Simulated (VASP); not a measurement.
Crystal: Be3Te2Se.

```
Be Te Se
1.0
     4.47398    0.00000    0.00000
     0.00000    4.47398    0.00000
     0.00000    0.00000    7.29814
Be Te Se
3 2 1
Direct
  0.50000 0.50000 0.77992
  0.50000 0.50000 0.22008
  0.00000 0.00000 0.50000
  0.00000 0.50000 0.79408
  0.50000 0.00000 0.20592
  0.50000 0.50000 0.00000
```

The cell was generated, and may not be a known phase.

* Program: VASP 6.6.1
* Task: relaxation of cell and atoms
* Functional: PBE
* Potentials or basis: VASP PAW PBE potentials, release 64 (Be, Te, Se)
* Cutoff: 600 eV
* k mesh: 3 × 3 × 2
* Occupations: gaussian, width 0.15 eV
* Spin: no spin polarisation

At the start: pressure 25.8 GPa; volume 24.35 Å³/atom.

Problem. Where does the relaxation end?

Solution. Over 26 steps the energy falls by 2051.6 meV/atom and the volume is 26.32 Å³/atom (+8.1 %); space group P-4m2 (No. 115, to 0.1 Å) before and after.

The path:
```csv
step,energy change (eV),largest force (eV/Å),pressure (GPa),volume (Å³)
1,0.0000,12.5901,25.76,146.08
2,-4.1154,0.8372,-5.61,241.43
3,-6.0670,2.0875,-1.46,187.36
4,-6.0831,2.1610,-1.14,185.81
5,-6.0993,2.3793,-0.12,181.39
6,-6.6250,2.3646,-0.82,182.10
7,-8.1196,2.2178,-2.43,184.05
8,-9.9308,1.1671,-2.85,187.10
9,-10.4616,0.7254,-2.44,181.02
10,-10.9024,0.3740,-1.07,171.50
11,-10.9108,0.6033,-0.71,169.87
12,-11.0332,0.5350,-0.79,168.71
13,-11.2962,1.4725,-0.78,164.92
14,-11.1510,3.0831,0.58,156.08
15,-11.3665,2.0135,-0.60,162.39
16,-11.4672,2.0285,-0.34,161.08
17,-11.7391,1.9242,0.59,157.04
18,-11.9582,1.3821,3.12,148.49
19,-12.1849,0.9574,1.71,152.82
20,-12.2115,0.8120,1.21,154.80
21,-12.2640,0.5986,0.06,157.57
22,-12.2730,0.4706,-0.60,159.31
23,-12.3041,0.1527,-0.33,159.18
24,-12.3072,0.1411,-0.20,159.12
25,-12.3090,0.0821,-0.05,158.43
26,-12.3095,0.0354,0.07,157.89
```

Final structure:
```yaml
crystal:
  lattice:
    - [4.10040, 0.00000, 0.00000]
    - [0.00000, 4.10040, 0.00000]
    - [0.00000, 0.00000, 9.39094]
  atoms:
    - { symbol: Be, position: [0.50000, 0.50000, 0.78887] }
    - { symbol: Be, position: [0.50000, 0.50000, 0.21113] }
    - { symbol: Be, position: [0.00000, 0.00000, 0.50000] }
    - { symbol: Te, position: [0.00000, 0.50000, 0.64793] }
    - { symbol: Te, position: [0.50000, 0.00000, 0.35207] }
    - { symbol: Se, position: [0.50000, 0.50000, 0.00000] }
```

Caveat: the k points lie up to 0.51 Å⁻¹ apart in the final cell; a cell axis changed by over 15 % at a fixed basis, so the end point is rough; the relaxation stopped at a loose force limit of 0.08 eV/Å, so its end isn't a converged minimum.

The PBE cell relaxation behind this (6 atoms in its input) needed 8.8 min (wall time) on one MPI rank of Intel Xeon (Emerald Rapids). Command: `mpirun -np 1 vasp_std > vasp.out`. The host was shared, so the time is rough.
